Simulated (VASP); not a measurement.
A run of VASP 6.6.1 is set up as follows.

The input INCAR:

```
SYSTEM = Si
PREC = Accurate
ENCUT = 600
EDIFF = 1E-6
ISMEAR = 0
SIGMA = 0.1
LREAL = .FALSE.
LASPH = .TRUE.
NELM = 100
ALGO = Normal
ISIF = 3
LWAVE = .FALSE.
LCHARG = .FALSE.
GGA = PE
IBRION = 2
NSW = 90
EDIFFG = -0.04
```

The input KPOINTS:

```
regular mesh
0
G
  6 6 2
  0 0 0
```

The input POSCAR:

```
Si
1.0
    4.7124389900      0.0000000000      0.0000000000
   -2.3562195000      4.0810918800      0.0000000000
    0.0000000000      0.0000000000      8.3280875300
Si
8
Direct
    0.0000000000      0.0000000000      0.2500000000
    0.0000000000      0.0000000000      0.7500000000
    0.3333333300      0.6666666700      0.5823399400
    0.6666666700      0.3333333300      0.0823399400
    0.6666666700      0.3333333300      0.4176600600
    0.3333333300      0.6666666700      0.9176600600
    0.3333333300      0.6666666700      0.2500000000
    0.6666666700      0.3333333300      0.7500000000
```

Potentials or basis: VASP PAW PBE potentials, release 64 (Si).

Launch:

```bash
$ cat potpaw_PBE.64/Si/POTCAR > POTCAR
$ mpirun -np 1 vasp_std > vasp.out
```

(1) What does it give for the band gap on the k mesh?

(2) Predict the space group after relaxing (to 0.1 Å).

(3) Predict the relaxed volume.

(4) Predict the relaxed cell.

Answers

(1) zero (bands 16 and 17 overlap by 2.08 eV).

(2) P6_3/mmc (No. 194).

(3) 15.54 Å³/atom.

(4) a = 4.254 Å, b = 4.254 Å, c = 7.933 Å, α = 90.00°, β = 90.00°, γ = 120.00°.

Caveat: the k points lie up to 0.40 Å⁻¹ apart in the final cell, too coarse for converged energies and pressures of a metal; the volume moved by over 15 % at a fixed basis, so the end points are rough.

Timing: the PBE cell relaxation behind this (8 atoms in its input) took 3.8 min of wall time on one MPI rank of AMD EPYC 9R45 (Zen 5). The host was shared with other jobs, which can slow a run.
